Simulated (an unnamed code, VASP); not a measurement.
# One calculation of BaTe, two programs

```
Ba Te
1.0
     0.00000    3.45402    3.45402
     3.45402    0.00000    3.45402
     3.45402    3.45402    0.00000
Ba Te
1 1
Direct
  0.00000 0.00000 0.00000
  0.50000 0.50000 0.50000
```

Alike in both runs: task single point; functional PBEsol; k mesh 6 × 6 × 6; non-collinear spin, spin-orbit coupling.

```csv
,VASP,unnamed code
version,VASP 6.6.1,unnamed code
potentials or method,"VASP PAW PBE potentials, release 64 (Ba_sv, Te), cutoff 520 eV",all-electron LAPW
occupations,"gaussian, width 0.01 eV",fixed
```

The unnamed code gave:

- pressure (GPa): 0.5

Problem. What did VASP give for the same quantities?

Solution. Pressure (GPa): 0.9.

VASP's potentials were made for PBE, not for PBEsol. The unnamed code ran all-electron here, and VASP with PAW potentials.

Time and hardware:

- unnamed code: 59 s of wall time on 1 thread of an Arm Neoverse V1, started by `dft run input.yaml --threads 1 --pin off --max-ram 3072MiB --backend cpu --events-out ev --progress --plain --runs-dir out`.

Each time is that of a single run on a host shared with other jobs, which can slow it. A time includes anything else that the run computed. The unnamed code was a development build.
